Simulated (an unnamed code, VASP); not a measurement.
## One calculation of FeCo, two programs

File INCAR:

```
PREC = Accurate
ENCUT = 600
EDIFF = 1E-7
ISMEAR = 0
SIGMA = 0.1
LREAL = False
LASPH = True
NELM = 200
ALGO = Normal
ISIF = 3
LWAVE = False
LCHARG = False
ISPIN = 2
MAGMOM = 3.18 2.08
LORBIT = 11
LMAXMIX = 4
GGA = PE
IBRION = 2
NSW = 100
EDIFFG = -0.01
GGA_COMPAT = False
NELMIN = 4
```

The input KPOINTS:

```
regular mesh
0
Gamma
  20 20 20
```

Contents of POSCAR:

```
FeCo
1.0
    2.8518033233      0.0000000000      0.0000000000
    0.0000000000      2.8518033233      0.0000000000
    0.0000000000      0.0000000000      2.8518033233
Fe Co
1 1
Direct
    0.0000000000      0.0000000000      0.0000000000
    0.5000000000      0.5000000000      0.5000000000
```

Input for the unnamed code:

```yaml
crystal:
  lattice:
    - [2.8518033233, 0.0, 0.0]
    - [0.0, 2.8518033233, 0.0]
    - [0.0, 0.0, 2.8518033233]
  atoms:
    - { symbol: Fe, position: [0.0, 0.0, 0.0], spin: 3.18 }
    - { symbol: Co, position: [0.5, 0.5, 0.5], spin: 2.08 }
basis:
  ecutwfc: 420
kpoints:
  mp_grid: { grid: [20, 20, 20] }
hamiltonian:
  xc: pbe
scf:
  occupations: { method: gaussian, width: 0.1 }
output:
  forces: true
  stress: true
  eigenvalues: true
  populations: true
magnetization:
  spin_polarized: true
relax:
  adjacent_minimum: "off"
  f_tol: 0.01
  max_steps: 80
  cell: { stress_tol: 0.05 }
```

Change from the starting cell: species swapped into the BaHg type (Pm-3m, No. 221).

Alike in both runs: task relaxation of cell and atoms; functional PBE; k mesh 20 × 20 × 20; occupations gaussian, width 0.1 eV; collinear spin.

|  | VASP | unnamed code |
| --- | --- | --- |
| version | VASP 6.6.1 | unnamed code |
| potentials or method | VASP PAW PBE potentials, release 64 (Fe, Co) | scalar-relativistic, plane waves, PAW |
| plane-wave cutoff (eV) | 600 | 420 |
| valence electrons in the cell | 17 | 33 |

|  | VASP | unnamed code | unnamed code less VASP |
| --- | --- | --- | --- |
| gap on the k mesh at the Fermi level, each at its own relaxed structure (eV) | none | none | - |
| net moment per atom (μB) | 2.25 | 2.26 | +0.011 |
| size of the moment on the site where the two differ most (μB) | 1.76 | 1.83 | +0.073 |
| relaxed volume (Å³/atom) | 11.47 | 11.51 | +0.039 |
| relaxed length of the cell vector where the two differ most in proportion (Å) | 2.842 | 2.845 | +0.0032 |

Site moments also hang on the region over which each program counts them. A gap of «none» marks a metal or a gap that the smearing closes. VASP's potentials hold 17 valence electrons a cell and the unnamed code's 33, so a difference there can come from the potentials and not from the codes.

Cost of the runs:

|  | unnamed code | VASP |
| --- | --- | --- |
| wall time | 175 s | not given |
| run on | 1 thread | 1 core |
| processor | AMD EPYC (Zen 3) | Intel Xeon 6975P-C (Granite Rapids) |
| launch command | `dft run input.yaml --threads 1 --pin off --max-ram 2560MiB --backend cpu --events-out ev --progress --plain --runs-dir out` | `mpirun -np 1 vasp_std > vasp.out` |

Each time is that of a single run on a host shared with other jobs, which can slow it. The unnamed code's time covers its whole relaxation, of 4 steps. The unnamed code was a development build. These times show the scale of the cost.
